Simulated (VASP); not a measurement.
Set up this calculation in VASP 6.6.1, as the native input.

| Quantity | Value |
| --- | --- |
| Task | single point |
| Functional | LDA |
| Potentials or basis | VASP PAW LDA potentials, release 64 (Ba_sv, O) |
| Cutoff | 600 eV |
| k mesh | 8 × 8 × 8 |
| Occupations | fermi-dirac, width 0.02 eV |
| Spin | no spin polarisation |
| Dipole correction | no |
| Further INCAR settings | ALGO = Normal; EDIFF = 1e-06; NBANDS = 15 |

The structure of BaO lies in POSCAR:

```
BaO
1.0
    0.0000000000      2.8039352617      2.8039352617
    2.8039352617      0.0000000000      2.8039352617
    2.8039352617      2.8039352617      0.0000000000
Ba O
1 1
Direct
    0.0000000000      0.0000000000      0.0000000000
    0.5000000000      0.5000000000      0.5000000000
```

This cell differs from its parent crystal: volume scaled by 1.06.

One way to write it, as run:

INCAR

```
PREC = Accurate
ENCUT = 600
EDIFF = 1E-6
ISMEAR = -1
SIGMA = 0.02
LREAL = False
LASPH = True
NELM = 120
ALGO = Normal
ISIF = 2
LWAVE = False
LCHARG = True
LELF = True
LVHAR = True
NBANDS = 15
GGA_COMPAT = False
```

KPOINTS

```
regular mesh
0
Gamma
  8 8 8
```

Potentials or basis: VASP PAW LDA potentials, release 64 (Ba_sv, O).

Launch:

```sh
$ cat potpaw_LDA.64/Ba_sv/POTCAR potpaw_LDA.64/O/POTCAR > POTCAR
$ mpirun -np 1 vasp_std > vasp.out
```

Results of the run:

```json
{
  "Pressure": "-5.1 GPa",
  "Band gap on the k mesh": "1.95 eV, direct"
}
```

Caveat: spin-orbit coupling is left out, which moves the levels of the heavy elements.

Run time: 33 s on 1 thread of Intel Xeon 8259CL, on a shared host, peak memory 0.16 GiB.
